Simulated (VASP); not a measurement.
# Cd (P6_3/mmc) in VASP: single point with PBE+D3(BJ)

Aim: the single point of Cd with PBE+D3(BJ).

Program: VASP 6.6.1. These are calculated values, not measurements. Logs are shortened: lines on timing, memory, paths and dates and some standing lists are left out, and cuts for length are marked.

### 1 The cell of the first run

Symmetry: P6_3/mmc, No. 194, hexagonal system. Conventional cell: a = 3.556 Å, b = 3.556 Å, c = 5.607 Å, α = 90.00°, β = 90.00°, γ = 120.00°. Within 4.6 Å of Cd (site symmetry -6m2) lie 12 Cd at 3.47 to 3.56 Å.

### 2 Single point, PBE+D3(BJ)

The input, INCAR:

```
ALGO = Normal ; EDIFF = 1E-6
ENCUT = 520 ; GGA = PE
ISIF = 2 ; ISMEAR = 0
IVDW = 12 ; LASPH = T
LCHARG = F ; LREAL = F
LWAVE = F ; NBANDS = 19
NELM = 60 ; PREC = Accurate
SIGMA = 0.1
```

The input, KPOINTS:

```
k-points
0
Gamma
  6 6 4
```

The input, POSCAR:

```
Cd
1.0
    3.5556677323      0.0000000000      0.0000000000
   -1.7778338662      3.0792985836      0.0000000000
    0.0000000000      0.0000000000      5.6070076197
Cd
2
Direct
    0.6666666667      0.3333333333      0.7500000000
    0.3333333333      0.6666666667      0.2500000000
```

Potentials or basis: VASP PAW PBE potentials, release 64 (Cd).

Command:

```console
> cat potpaw_PBE.64/Cd/POTCAR > POTCAR
> mpirun -np 1 vasp_std > vasp.out
```

OUTCAR:

```text
EDIFF = 1E-6
   ENCUT = 520
   GGA = PE
   ISIF = 2
   ISMEAR = 0
   IVDW = 12
   LASPH = T
   LREAL = F
   NELM = 60
   PREC = Accurate
 IVDW          = 12

 ion  position               nearest neighbor table
   1  0.667  0.333  0.750-   2 3.47   2 3.47   2 3.47   2 3.47   2 3.47   2 3.47
   2  0.333  0.667  0.250-   1 3.47   1 3.47   1 3.47   1 3.47   1 3.47   1 3.47

  LATTYP: Found a hexagonal cell.
 ALAT       =     3.5556677323
 C/A-ratio  =     1.5769211416

  Lattice vectors:

 A1 = (   3.5556677323,   0.0000000000,   0.0000000000)
 A2 = (  -1.7778338662,   3.0792985836,   0.0000000000)
 A3 = (   0.0000000000,   0.0000000000,   5.6070076197)

Analysis of symmetry for initial positions (statically):
=====================================================================
 Subroutine PRICEL returns:
 Original cell was already a primitive cell.

 Routine SETGRP: Setting up the symmetry group for a
 hexagonal supercell.

 Subroutine GETGRP returns: Found 24 space group operations
 (whereof 12 operations were pure point group operations)
 out of a pool of 24 trial point group operations.

The static configuration has the point symmetry D_3d.
 The point group associated with its full space group is D_6h.

Analysis of symmetry for dynamics (positions and initial velocities):
=====================================================================
 Subroutine PRICEL returns:
 Original cell was already a primitive cell.

 Routine SETGRP: Setting up the symmetry group for a
 hexagonal supercell.

 Subroutine GETGRP returns: Found 24 space group operations
 (whereof 12 operations were pure point group operations)
 out of a pool of 24 trial point group operations.

The dynamic configuration has the point symmetry D_3d.
 The point group associated with its full space group is D_6h.

 Subroutine INISYM returns: Found 24 space group operations
 (whereof 12 operations are pure point group operations),
 and found     1 'primitive' translations

----------------------------------------------------------------------------------------

                                     Primitive cell

  volume of cell :      61.3909

  direct lattice vectors                    reciprocal lattice vectors
     3.555667732  0.000000000  0.000000000     0.281241127  0.162374640  0.000000000
    -1.777833866  3.079298584  0.000000000     0.000000000  0.324749281  0.000000000
     0.000000000  0.000000000  5.607007620     0.000000000  0.000000000  0.178348251

  length of vectors
     3.555667732  3.555667732  5.607007620     0.324749281  0.324749281  0.178348251

  position of ions in fractional coordinates (direct lattice)
     0.666666667  0.333333333  0.750000000
     0.333333333  0.666666667  0.250000000

  ion indices of the primitive-cell ions
   primitive index   ion index
                 1           1
                 2           2

----------------------------------------------------------------------------------------

 KPOINTS: k-points

Automatic generation of k-mesh.
 Grid dimensions read from file:
 generate k-points for:    6    6    4

 Generating k-lattice:

  Cartesian coordinates                     Fractional coordinates (reciprocal lattice)
     0.046873521  0.027062440  0.000000000     0.166666667 -0.000000000  0.000000000
     0.000000000  0.054124880  0.000000000     0.000000000  0.166666667  0.000000000
     0.000000000  0.000000000  0.044587063     0.000000000  0.000000000  0.250000000

  Length of vectors
     0.054124880  0.054124880  0.044587063

  Shift w.r.t. Gamma in fractional coordinates (k-lattice)
     0.000000000  0.000000000  0.000000000

 Subroutine IBZKPT returns following result:
 ===========================================

 Found     21 irreducible k-points:

 Following reciprocal coordinates:
            Coordinates               Weight
  0.000000  0.000000  0.000000      1.000000
  0.166667  0.000000  0.000000      6.000000
  0.333333  0.000000  0.000000      6.000000
  0.500000  0.000000  0.000000      3.000000
  0.166667  0.166667  0.000000      6.000000
  0.333333  0.166667  0.000000     12.000000
[... 13 lines left out ...]
  0.333333  0.166667  0.500000     12.000000
  0.333333  0.333333  0.500000      2.000000
   k-points           NKPTS =     21   k-points in BZ     NKDIM =     21   number of bands    NBANDS=     19
   number of dos      NEDOS =    301   number of ions     NIONS =      2
   total plane-waves  NPLWV =  32928
   dimension x,y,z NGX =    28 NGY =   28 NGZ =   42
   dimension x,y,z NGXF=    56 NGYF=   56 NGZF=   84
   ions per type =               2
   NGX,Y,Z   is equivalent  to a cutoff of  13.09, 13.09, 12.45 a.u.
   NGXF,Y,Z  is equivalent  to a cutoff of  26.18, 26.18, 24.91 a.u.
 SYSTEM =  unknown system
   PREC   = accura    normal or accurate (medium, high low for compatibility)
   ISTART =      0    job   : 0-new  1-cont  2-samecut
   ICHARG =      2    charge: 1-file 2-atom 10-const
   ISPIN  =      1    spin polarized calculation?
   LNONCOLLINEAR =      F non collinear calculations
   LSORBIT =      F    spin-orbit coupling
   LASPH  =      T    aspherical Exc in radial PAW
   ENCUT  =  520.0 eV  38.22 Ry    6.18 a.u.   6.61  6.61 10.43*2*pi/ulx,y,z
   NELM   =     60;   NELMIN=  2; NELMDL= -5     # of ELM steps
   EDIFF  = 0.1E-05   stopping-criterion for ELM
   LREAL  =      F    real-space projection
   EDIFFG = 0.1E-04   stopping-criterion for IOM
   NSW    =      0    number of steps for IOM
   IBRION =     -1    ionic relax: 0-MD 1-quasi-New 2-CG
   NFREE  =      0    steps in history (QN), initial steepest desc. (CG)
   ISIF   =      2    stress and relaxation
   ISYM   =      2    0-nonsym 1-usesym 2-fastsym
   POTIM  = 0.5000    time-step for ionic-motion
   TEBEG  =    0.0;   TEEND  =   0.0 temperature during run
   PSTRESS=    0.0 pullay stress
   NELECT =      24.0000    total number of electrons
   NUPDOWN=      -1.0000    fix difference up-down
   EMIN   =  10.00;   EMAX   =-10.00  energy-range for DOS
   EFERMI =   0.00;   METHOD = LEGACY
   ISMEAR =     0;   SIGMA  =   0.10  broadening in eV -4-tet -1-fermi 0-gaus
   EFERMI_NEDOS =   21; number of points for ismear=-14 and -15
   IALGO  =     38    algorithm
   IMIX   =      4    mixing-type and parameters
     AMIX     =   0.40;   BMIX     =  1.00
     AMIX_MAG =   1.60;   BMIX_MAG =  1.00
  volume/ion in A,a.u.               =      30.70       207.14
  Fermi-wavevector in a.u.,A,eV,Ry     =   1.197045  2.262087 19.496021  1.432917
  Thomas-Fermi vector in A             =   2.332970
   LORBIT       =      0    0 simple, 1 ext, 2 COOP (PROOUT), +10 PAW based schemes
   GGA     = PE    functional components
   LHFCALC =     F    Hartree Fock is set to
   AEXX    =    0.0000 exact exchange contribution
   IVDW    =    12    specifies the selected vdW correction
   LEPSILON=     F    determine dielectric tensor
   LRPA    =     F    only Hartree local field effects (RPA)
 non-spin polarized calculation
 Gauss-broadening in eV      SIGMA  =   0.10
  energy-cutoff  :      520.00
  volume of cell :       61.39
 maximum number of plane-waves:      1677
 NGX is ok and might be reduce to    28
   NGX = 13   NGY = 13   NGZ = 21

 number of electron      23.9999998 magnetization

 Free energy of the ion-electron system (eV)
  ---------------------------------------------------
  ext. energy  EPLUGINS =         0.00000000
  ---------------------------------------------------
  free energy    TOTEN  =        -1.08125069 eV

  energy without entropy =       -1.07455298  energy(sigma->0) =       -1.07790184

 E-fermi :   0.6313     XC(G=0):  -9.2790

 val. band max:        0.6012197274   @ k =   0.1667   0.1667   0.0000
 cond. band min:       0.6885001795   @ k =   0.3333   0.3333   0.5000
 fundamental gap:      0.0872804521
 Fermi energy:         0.6313487588

 k-point     1 :       0.0000    0.0000    0.0000
  band No.  band energies     occupation
      1      -7.8159      2.00000
      2      -7.6312      2.00000
      3      -7.6312      2.00000
      4      -7.6239      2.00000
      5      -7.5864      2.00000
      6      -7.5864      2.00000
[... 11 lines left out ...]
     18      12.3672      0.00000
     19      12.8425      0.00000

 k-point     2 :       0.1667    0.0000    0.0000
  band No.  band energies     occupation
      1      -7.7873      2.00000
      2      -7.6769      2.00000
      3      -7.5990      2.00000
      4      -7.5951      2.00000
      5      -7.5838      2.00000
      6      -7.5496      2.00000
[... 11 lines left out ...]
     18      11.6655      0.00000
     19      12.4084      0.00000

 k-point     3 :       0.3333    0.0000    0.0000
  band No.  band energies     occupation
      1      -7.8705      2.00000
      2      -7.7348      2.00000
      3      -7.6961      2.00000
      4      -7.6488      2.00000
      5      -7.5319      2.00000
      6      -7.4643      2.00000
[... 11 lines left out ...]
     18       9.7563      0.00000
     19      11.1340      0.00000

 k-point     4 :       0.5000    0.0000    0.0000
  band No.  band energies     occupation
      1      -7.9207      2.00000
      2      -7.8096      2.00000
      3      -7.7303      2.00000
      4      -7.6781      2.00000
      5      -7.4983      2.00000
      6      -7.4843      2.00000
[... 11 lines left out ...]
     18       9.4037      0.00000
     19      10.5455      0.00000

 k-point     5 :       0.1667    0.1667    0.0000
  band No.  band energies     occupation
      1      -7.7504      2.00000
      2      -7.7366      2.00000
      3      -7.6979      2.00000
      4      -7.6314      2.00000
      5      -7.5483      2.00000
      6      -7.4806      2.00000
[... 11 lines left out ...]
     18       9.5758      0.00000
     19      10.9030      0.00000

 k-point     6 :       0.3333    0.1667    0.0000
  band No.  band energies     occupation
      1      -7.8178      2.00000
      2      -7.8133      2.00000
      3      -7.6772      2.00000
      4      -7.6495      2.00000
      5      -7.5091      2.00000
      6      -7.4987      2.00000
[... 11 lines left out ...]
     18       8.2180      0.00000
     19       9.6581      0.00000

 k-point     7 :       0.3333    0.3333    0.0000
  band No.  band energies     occupation
      1      -7.8533      2.00000
      2      -7.6611      2.00000
      3      -7.6611      2.00000
      4      -7.5863      2.00000
      5      -7.5863      2.00000
      6      -7.5644      2.00000
[... 11 lines left out ...]
     18       5.3183      0.00000
     19       7.9253      0.00000

 k-point     8 :       0.0000    0.0000    0.2500
  band No.  band energies     occupation
      1      -7.7802      2.00000
      2      -7.6626      2.00000
      3      -7.6626      2.00000
      4      -7.6391      2.00000
      5      -7.6140      2.00000
      6      -7.6140      2.00000
[... 190 lines left out ...]
 k-point    17 :       0.3333    0.0000    0.5000
  band No.  band energies     occupation
      1      -7.7926      2.00000
      2      -7.7926      2.00000
      3      -7.7079      2.00000
      4      -7.7079      2.00000
      5      -7.4928      2.00000
      6      -7.4928      2.00000
[... 11 lines left out ...]
     18       8.2988      0.00000
     19      10.5177      0.00000

 k-point    18 :       0.5000    0.0000    0.5000
  band No.  band energies     occupation
      1      -7.8136      2.00000
      2      -7.8136      2.00000
      3      -7.7841      2.00000
      4      -7.7841      2.00000
      5      -7.4768      2.00000
      6      -7.4768      2.00000
[... 11 lines left out ...]
     18       8.8101      0.00000
     19      10.4374      0.00000

 k-point    19 :       0.1667    0.1667    0.5000
  band No.  band energies     occupation
      1      -7.7557      2.00000
      2      -7.7557      2.00000
      3      -7.6308      2.00000
      4      -7.6308      2.00000
      5      -7.5368      2.00000
      6      -7.5368      2.00000
[... 11 lines left out ...]
     18       7.8054      0.00000
     19      13.4339      0.00000

 k-point    20 :       0.3333    0.1667    0.5000
  band No.  band energies     occupation
      1      -7.7845      2.00000
      2      -7.7845      2.00000
      3      -7.6872      2.00000
      4      -7.6872      2.00000
      5      -7.5116      2.00000
      6      -7.5116      2.00000
[... 11 lines left out ...]
     18       9.1252      0.00000
     19      12.8601      0.00000

 k-point    21 :       0.3333    0.3333    0.5000
  band No.  band energies     occupation
      1      -7.7614      2.00000
      2      -7.7614      2.00000
      3      -7.6025      2.00000
      4      -7.6025      2.00000
      5      -7.5135      2.00000
      6      -7.5135      2.00000
[... 11 lines left out ...]
     18      10.0944      0.00000
     19      12.6282      0.00000

------------------------ aborting loop because EDIFF is reached ----------------------------------------

 Edisp (eV)   -0.62600

 E8    (eV) :    -0.2806

  FORCE on cell =-STRESS in cart. coord.  units (eV):
  Direction    XX          YY          ZZ          XY          YZ          ZX
  --------------------------------------------------------------------------------------
  -------------------------------------------------------------------------------------
  Total      -2.14651    -2.14651    -1.88388     0.00000    -0.00000     0.00000
  in kB     -56.01945   -56.01945   -49.16552     0.00000    -0.00000     0.00000
  external pressure =      -53.73 kB  Pullay stress =        0.00 kB

 VOLUME and BASIS-vectors are now :
 -----------------------------------------------------------------------------
  energy-cutoff  :      520.00
  volume of cell :       61.39
      direct lattice vectors                 reciprocal lattice vectors
     3.555667732  0.000000000  0.000000000     0.281241127  0.162374640  0.000000000
    -1.777833866  3.079298584  0.000000000     0.000000000  0.324749281  0.000000000
     0.000000000  0.000000000  5.607007620     0.000000000  0.000000000  0.178348251

 POSITION                                       TOTAL-FORCE (eV/Angst)
 -----------------------------------------------------------------------------------
      1.77783      1.02643      4.20526        -0.000000      0.000000     -0.000000
     -0.00000      2.05287      1.40175         0.000000     -0.000000      0.000000
 -----------------------------------------------------------------------------------
    total drift:                               -0.000000      0.000000     -0.000000

  FREE ENERGIE OF THE ION-ELECTRON SYSTEM (eV)
  ---------------------------------------------------
  free  energy   TOTEN  =        -1.7072527919 eV

  energy  without entropy=       -1.7005550783  energy(sigma->0) =       -1.70390394
```

It took 13 s on 1 thread of Intel Xeon Platinum 8375C at 2.90GHz (Ice Lake), shared host; peak memory 0.18 GiB.

What came out:

```
Free energy                : -1.7073 eV
Pressure                   : -5.4 GPa
Band gap on the k mesh     : zero (band 12 reaches 0.95 eV, above the bottom of band 13 at -0.21 eV)
Dispersion energy per atom : -0.313 eV
```

Levels at points of the mesh, in eV from the Fermi level:
```csv
k point,band 9,band 10,band 11,band 12,band 13,band 14,band 15,band 16
"(0.00, 0.00, 0.00)",-7.92,-7.92,-6.44,-1.17,-0.84,9.43,9.43,11.14
"(0.50, 0.00, 0.00)",-7.90,-7.88,-2.21,-1.69,2.68,2.82,3.08,4.98
"(0.00, 0.00, 0.50)",-8.00,-8.00,-5.10,-5.10,5.58,5.58,10.42,10.42
"(0.50, 0.00, 0.50)",-7.91,-7.91,-0.99,-0.99,-0.24,-0.24,7.12,7.12
```

Caveat: pairwise dispersion overbinds metals, which lowers pressure and volume.
